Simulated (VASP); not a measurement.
# BaLiF3: single point with LDA

BaLiF3:

```xyz
5
Lattice="3.9886 0.0000 0.0000 0.0000 3.9886 0.0000 0.0000 0.0000 3.9288" Properties=species:S:1:pos:R:3 pbc="T T T"
Ba    0.0000    0.0000    0.0000
Li    1.9943    1.9943    1.9644
F     0.0000    1.9943    1.9644
F     1.9943    1.9943    0.0000
F     1.9943    0.0000    1.9644
```

This cell differs from its parent crystal: strain +0.000 along x and y, -0.015 along z.

| Quantity | Value |
| --- | --- |
| Program | VASP 6.6.1 |
| Task | single point |
| Functional | LDA |
| Potentials or basis | VASP PAW LDA potentials, release 64 (Ba_sv, Li_sv, F_h) |
| Cutoff | 1350 eV |
| k mesh | 6 × 6 × 6 |
| Occupations | gaussian, width 0.05 eV |
| Spin | no spin polarisation |

| Property | Result |
| --- | --- |
| Pressure | -4.2 GPa |
| Band gap on the k mesh | 6.42 eV |

Stress tensor (GPa, compression positive):
```
-4.69  0.00  0.00
 0.00 -4.69  0.00
 0.00  0.00 -3.27
```

Levels at points of the mesh, in eV from the valence-band top:
| k point | band 14 | band 15 | band 16 | band 17 | band 18 | band 19 | band 20 | band 21 |
| --- | --- | --- | --- | --- | --- | --- | --- | --- |
| (0.00, 0.00, 0.00) | -0.85 | -0.01 | 0.00 | 0.00 | 6.42 | 6.58 | 8.01 | 9.79 |
| (0.50, 0.00, 0.00) | -0.81 | -0.80 | -0.51 | -0.44 | 7.93 | 8.53 | 10.33 | 10.74 |
| (0.50, 0.50, 0.00) | -0.61 | -0.61 | -0.27 | -0.27 | 8.84 | 9.02 | 10.91 | 10.91 |
| (0.00, 0.00, 0.50) | -0.77 | -0.77 | -0.54 | -0.54 | 8.13 | 8.61 | 10.28 | 10.80 |
| (0.50, 0.00, 0.50) | -0.63 | -0.62 | -0.21 | -0.17 | 8.84 | 9.22 | 10.78 | 10.80 |
| (0.50, 0.50, 0.50) | -0.22 | -0.19 | -0.12 | -0.12 | 7.96 | 7.96 | 7.97 | 11.99 |

Run time: 87 s on 1 thread of Intel(R) Xeon(R) 6975P-C (Granite Rapids) (shared host), peak memory 0.43 GiB.

Caveat: the cell differs from its parent crystal (strain +0.000 along x and y, -0.015 along z); the cell stands under tension; spin-orbit coupling is left out, which moves the levels of the heavy elements. A k mesh can miss the band edges.
